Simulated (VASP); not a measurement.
# Si3As2 (R-3m) in VASP: single point with PBE

Aim: the single point of Si3As2 with PBE.

Program: VASP 6.6.1. These are calculated values, not measurements. Logs are shortened: lines on timing, memory, paths and dates and some standing lists are left out, and cuts for length are marked.

## (1) The cell of the first run

Symmetry: R-3m, No. 166, trigonal system. The conventional cell has a = 3.650 Å, b = 3.650 Å, c = 24.162 Å, α = 90.00°, β = 90.00°, γ = 120.00°. Within 3.2 Å of Si (site symmetry 3m) lie 3 As at 2.46 Å and 3 Si at 2.63 Å. Si (site symmetry -3m) has 12 Si at 2.63 to 3.65 Å and 6 As at 3.54 Å within 3.7 Å. Within 3.2 Å of As (site symmetry 3m) lie 3 Si at 2.46 Å and 3 As at 3.18 Å.

## (2) Single point, PBE

Contents of INCAR:

```
ALGO = Normal
EDIFF = 1E-6
ENCUT = 500
GGA = PE
GGA_COMPAT = F
ISIF = 2
ISMEAR = 0
LASPH = T
LCHARG = F
LREAL = F
LWAVE = F
NBANDS = 19
NELM = 120
PREC = Accurate
SIGMA = 0.1
```

Contents of KPOINTS:

```
k-points
0
Gamma
  6 6 6
```

Contents of POSCAR:

```
Si3As2
1.0
    1.8249103338      1.0536124724      8.0538693756
   -1.8249103338      1.0536124724      8.0538693756
    0.0000000000     -2.1072249449      8.0538693756
Si As
3 2
Direct
    0.3986430161      0.3986430161      0.3986430161
    0.6013569839      0.6013569839      0.6013569839
    0.0000000000      0.0000000000      0.0000000000
    0.7841467053      0.7841467053      0.7841467053
    0.2158532947      0.2158532947      0.2158532947
```

Potentials or basis: VASP PAW PBE potentials, release 64 (Si, As).

On the command line:

```console
cat potpaw_PBE.64/Si/POTCAR potpaw_PBE.64/As/POTCAR > POTCAR
mpirun -np 1 vasp_std > vasp.out
```

OUTCAR:

```text
EDIFF = 1E-6
   ENCUT = 500
   GGA = PE
   ISIF = 2
   ISMEAR = 0
   LASPH = T
   LREAL = F
   NELM = 120
   PREC = Accurate

 ion  position               nearest neighbor table
   1  0.399  0.399  0.399-   4 2.46   4 2.46   4 2.46   3 2.63   3 2.63   3 2.63
   2  0.601  0.601  0.601-   5 2.46   5 2.46   5 2.46   3 2.63   3 2.63   3 2.63
   3  0.000  0.000  0.000-   2 2.63   1 2.63   2 2.63   2 2.63   1 2.63   1 2.63
   4  0.784  0.784  0.784-   1 2.46   1 2.46   1 2.46
   5  0.216  0.216  0.216-   2 2.46   2 2.46   2 2.46

  LATTYP: Found a trigonal (rhomboedric) cell.
 ALAT       =     8.3249750082
 COS(alpha) =     0.9038947352

  Lattice vectors:

 A1 = (   1.8249103338,   1.0536124724,   8.0538693756)
 A2 = (  -1.8249103338,   1.0536124724,   8.0538693756)
 A3 = (   0.0000000000,  -2.1072249449,   8.0538693756)

Analysis of symmetry for initial positions (statically):
=====================================================================
 Subroutine PRICEL returns:
 Original cell was already a primitive cell.

 Routine SETGRP: Setting up the symmetry group for a
 trigonal (rhombohedral) supercell.

 Subroutine GETGRP returns: Found 12 space group operations
 (whereof 12 operations were pure point group operations)
 out of a pool of 12 trial point group operations.

The static configuration has the point symmetry D_3d.

Analysis of symmetry for dynamics (positions and initial velocities):
=====================================================================
 Subroutine PRICEL returns:
 Original cell was already a primitive cell.

 Routine SETGRP: Setting up the symmetry group for a
 trigonal (rhombohedral) supercell.

 Subroutine GETGRP returns: Found 12 space group operations
 (whereof 12 operations were pure point group operations)
 out of a pool of 12 trial point group operations.

The dynamic configuration has the point symmetry D_3d.

 Subroutine INISYM returns: Found 12 space group operations
 (whereof 12 operations are pure point group operations),
 and found     1 'primitive' translations

----------------------------------------------------------------------------------------

                                     Primitive cell

  volume of cell :      92.9134

  direct lattice vectors                    reciprocal lattice vectors
     1.824910334  1.053612472  8.053869376     0.273986064  0.158185928  0.041387974
    -1.824910334  1.053612472  8.053869376    -0.273986064  0.158185928  0.041387974
     0.000000000 -2.107224945  8.053869376     0.000000000 -0.316371856  0.041387974

  length of vectors
     8.324975008  8.324975008  8.324975008     0.319067572  0.319067572  0.319067572

  position of ions in fractional coordinates (direct lattice)
     0.398643016  0.398643016  0.398643016
     0.601356984  0.601356984  0.601356984
     0.000000000  0.000000000  0.000000000
     0.784146705  0.784146705  0.784146705
     0.215853295  0.215853295  0.215853295

  ion indices of the primitive-cell ions
   primitive index   ion index
                 1           1
                 2           2
                 3           3
                 4           4
                 5           5

----------------------------------------------------------------------------------------

 KPOINTS: k-points

Automatic generation of k-mesh.
 Grid dimensions read from file:
 generate k-points for:    6    6    6

 Generating k-lattice:

  Cartesian coordinates                     Fractional coordinates (reciprocal lattice)
     0.045664344  0.026364321  0.006897996     0.166666667  0.000000000 -0.000000000
    -0.045664344  0.026364321  0.006897996     0.000000000  0.166666667 -0.000000000
     0.000000000 -0.052728643  0.006897996    -0.000000000 -0.000000000  0.166666667

  Length of vectors
     0.053177929  0.053177929  0.053177929

  Shift w.r.t. Gamma in fractional coordinates (k-lattice)
     0.000000000  0.000000000  0.000000000

 Subroutine IBZKPT returns following result:
 ===========================================

 Found     32 irreducible k-points:

 Following reciprocal coordinates:
            Coordinates               Weight
  0.000000  0.000000  0.000000      1.000000
  0.166667  0.000000 -0.000000      6.000000
  0.333333  0.000000 -0.000000      6.000000
  0.500000  0.000000 -0.000000      3.000000
  0.166667  0.166667 -0.000000      6.000000
  0.333333  0.166667  0.000000     12.000000
[... 16 lines left out ...]
  0.500000  0.500000  0.166667      6.000000
 -0.333333  0.500000  0.166667     12.000000
 [... further k-points ...]
   k-points           NKPTS =     32   k-points in BZ     NKDIM =     32   number of bands    NBANDS=     19
   number of dos      NEDOS =    301   number of ions     NIONS =      5
   total plane-waves  NPLWV = 262144
   dimension x,y,z NGX =    64 NGY =   64 NGZ =   64
   dimension x,y,z NGXF=   128 NGYF=  128 NGZF=  128
   ions per type =               3   2
   NGX,Y,Z   is equivalent  to a cutoff of  12.78, 12.78, 12.78 a.u.
   NGXF,Y,Z  is equivalent  to a cutoff of  25.56, 25.56, 25.56 a.u.
 SYSTEM =  unknown system
   PREC   = accura    normal or accurate (medium, high low for compatibility)
   ISTART =      0    job   : 0-new  1-cont  2-samecut
   ICHARG =      2    charge: 1-file 2-atom 10-const
   ISPIN  =      1    spin polarized calculation?
   LNONCOLLINEAR =      F non collinear calculations
   LSORBIT =      F    spin-orbit coupling
   LASPH  =      T    aspherical Exc in radial PAW
   ENCUT  =  500.0 eV  36.75 Ry    6.06 a.u.  15.18 15.18 15.18*2*pi/ulx,y,z
   NELM   =    120;   NELMIN=  2; NELMDL= -5     # of ELM steps
   EDIFF  = 0.1E-05   stopping-criterion for ELM
   LREAL  =      F    real-space projection
[... 7 lines left out ...]
   TEBEG  =    0.0;   TEEND  =   0.0 temperature during run
   PSTRESS=    0.0 pullay stress
   NELECT =      22.0000    total number of electrons
   NUPDOWN=      -1.0000    fix difference up-down
   EMIN   =  10.00;   EMAX   =-10.00  energy-range for DOS
   EFERMI =   0.00;   METHOD = LEGACY
   ISMEAR =     0;   SIGMA  =   0.10  broadening in eV -4-tet -1-fermi 0-gaus
   EFERMI_NEDOS =   21; number of points for ismear=-14 and -15
   IALGO  =     38    algorithm
   IMIX   =      4    mixing-type and parameters
     AMIX     =   0.40;   BMIX     =  1.00
     AMIX_MAG =   1.60;   BMIX_MAG =  1.00
  volume/ion in A,a.u.               =      18.58       125.40
  Fermi-wavevector in a.u.,A,eV,Ry     =   1.012798  1.913911 13.956318  1.025760
  Thomas-Fermi vector in A             =   2.145929
   LORBIT       =      0    0 simple, 1 ext, 2 COOP (PROOUT), +10 PAW based schemes
   GGA     = PE    functional components
   LHFCALC =     F    Hartree Fock is set to
   AEXX    =    0.0000 exact exchange contribution
   IVDW    =     0    specifies the selected vdW correction
   LEPSILON=     F    determine dielectric tensor
   LRPA    =     F    only Hartree local field effects (RPA)
 non-spin polarized calculation
 Gauss-broadening in eV      SIGMA  =   0.10
  energy-cutoff  :      500.00
  volume of cell :       92.91
 maximum number of plane-waves:      2388
 NGX is ok and might be reduce to    64

 number of electron      22.0000001 magnetization

 Free energy of the ion-electron system (eV)
  ---------------------------------------------------
  ext. energy  EPLUGINS =         0.00000000
  ---------------------------------------------------
  free energy    TOTEN  =       -24.61667306 eV

  energy without entropy =      -24.60963096  energy(sigma->0) =      -24.61315201

 E-fermi :   6.5826     XC(G=0): -10.2603

 val. band max:        6.5653621384   @ k =  -0.1667   0.5000   0.1667
 cond. band min:       6.6443946928   @ k =   0.5000   0.5000  -0.0000
 fundamental gap:      0.0790325544
 Fermi energy:         6.5826150411

 k-point     1 :       0.0000    0.0000    0.0000
  band No.  band energies     occupation
      1      -7.2586      2.00000
      2      -6.0839      2.00000
      3      -3.7915      2.00000
      4       1.0932      2.00000
      5       2.4731      2.00000
      6       5.8299      2.00000
[... 11 lines left out ...]
     18      12.0078      0.00000
     19      12.3308      0.00000

 k-point     2 :       0.1667    0.0000   -0.0000
  band No.  band energies     occupation
      1      -6.8891      2.00000
      2      -5.7628      2.00000
      3      -3.4315      2.00000
      4       0.8638      2.00000
      5       2.7898      2.00000
      6       3.7068      2.00000
[... 11 lines left out ...]
     18      11.9279      0.00000
     19      12.0472      0.00000

 k-point     3 :       0.3333    0.0000   -0.0000
  band No.  band energies     occupation
      1      -5.8334      2.00000
      2      -4.9099      2.00000
      3      -2.4967      2.00000
      4      -0.7545      2.00000
      5       1.0277      2.00000
      6       2.2335      2.00000
[... 11 lines left out ...]
     18      13.1031      0.00000
     19      13.2248      0.00000

 k-point     4 :       0.5000    0.0000   -0.0000
  band No.  band energies     occupation
      1      -4.6574      2.00000
      2      -4.4322      2.00000
      3      -2.4595      2.00000
      4      -1.5649      2.00000
      5       0.2142      2.00000
      6       0.6457      2.00000
[... 407 lines left out ...]
     18      13.1351      0.00000
     19      13.9490      0.00000

 k-point    23 :       0.5000    0.5000    0.1667
  band No.  band energies     occupation
      1      -5.6699      2.00000
      2      -5.2035      2.00000
      3      -2.2932      2.00000
      4      -0.3410      2.00000
      5       0.8790      2.00000
      6       1.2696      2.00000
[... 11 lines left out ...]
     18      11.9574      0.00000
     19      13.6870      0.00000

 k-point    24 :      -0.3333    0.5000    0.1667
  band No.  band energies     occupation
      1      -4.8119      2.00000
      2      -4.4543      2.00000
      3      -2.2133      2.00000
      4      -1.1820      2.00000
      5       0.1483      2.00000
      6       1.6603      2.00000
[... 11 lines left out ...]
     18      11.8392      0.00000
     19      13.4780      0.00000

 [... further k-points ...]

------------------------ aborting loop because EDIFF is reached ----------------------------------------

  FORCE on cell =-STRESS in cart. coord.  units (eV):
  Direction    XX          YY          ZZ          XY          YZ          ZX
  --------------------------------------------------------------------------------------
  -------------------------------------------------------------------------------------
  Total       -0.2949754     -0.2949754      0.1728911      0.0000000     -0.0000000      0.0000000
  in kB       -5.0864893     -5.0864893      2.9812950      0.0000000     -0.0000000      0.0000000
  external PRESSURE =      -2.3972279 kB  Pullay stress =       0.0000000 kB

 VOLUME and BASIS-vectors are now :
 -----------------------------------------------------------------------------
  energy-cutoff  :      500.00
  volume of cell :       92.91
      direct lattice vectors                 reciprocal lattice vectors
     1.824910334  1.053612472  8.053869376     0.273986064  0.158185928  0.041387974
    -1.824910334  1.053612472  8.053869376    -0.273986064  0.158185928  0.041387974
     0.000000000 -2.107224945  8.053869376     0.000000000 -0.316371856  0.041387974

 POSITION                                       TOTAL-FORCE (eV/Angst)
 -----------------------------------------------------------------------------------
      0.00000     -0.00000      9.63186         0.000000      0.000000     -0.018130
      0.00000     -0.00000     14.52975         0.000000     -0.000000      0.018130
      0.00000      0.00000      0.00000         0.000000     -0.000000     -0.000000
      0.00000     -0.00000     18.94625         0.000000     -0.000000      0.132049
      0.00000     -0.00000      5.21536         0.000000      0.000000     -0.132049
 -----------------------------------------------------------------------------------
    total drift:                                0.000000     -0.000000      0.000000

  FREE ENERGIE OF THE ION-ELECTRON SYSTEM (eV)
  ---------------------------------------------------
  free  energy   TOTEN  =       -24.6166730628 eV

  energy  without entropy=      -24.6096309600  energy(sigma->0) =      -24.61315201
```

It took 5.3 min on 1 thread of Intel Xeon (Emerald Rapids), shared host; peak memory 0.54 GiB.

Results:

```yaml
Free_energy: -24.6167 eV
Pressure: -0.2 GPa
Largest_force: 0.132 eV/Å
Band_gap_on_the_k_mesh: zero (bands 11 and 12 overlap by 1.44 eV)
```

Forces in eV/Å, atoms in the order of the input:
```
Si   0.000  0.000 -0.018
Si   0.000  0.000  0.018
Si   0.000  0.000  0.000
As   0.000  0.000  0.132
As   0.000  0.000 -0.132
```

Stress tensor (GPa, compression positive):
```
-0.51  0.00  0.00
 0.00 -0.51  0.00
 0.00  0.00  0.30
```

Levels at points of the mesh, in eV from the Fermi level:
```csv
k point,band 8,band 9,band 10,band 11,band 12,band 13,band 14,band 15
"(0.00, 0.00, 0.00)",-0.37,-0.37,0.75,0.75,1.78,2.06,2.17,2.17
"(0.50, 0.00, 0.00)",-2.66,-2.47,-2.00,-1.61,-0.56,0.86,1.97,3.24
"(0.50, 0.50, 0.00)",-3.23,-3.15,-2.01,-0.20,0.06,0.07,2.27,2.53
"(0.50, 0.50, 0.50)",-0.59,-0.55,-0.55,0.61,0.61,2.28,2.73,2.73
```

The gap in the log of VASP goes by the Fermi energy; the results here count the filled bands.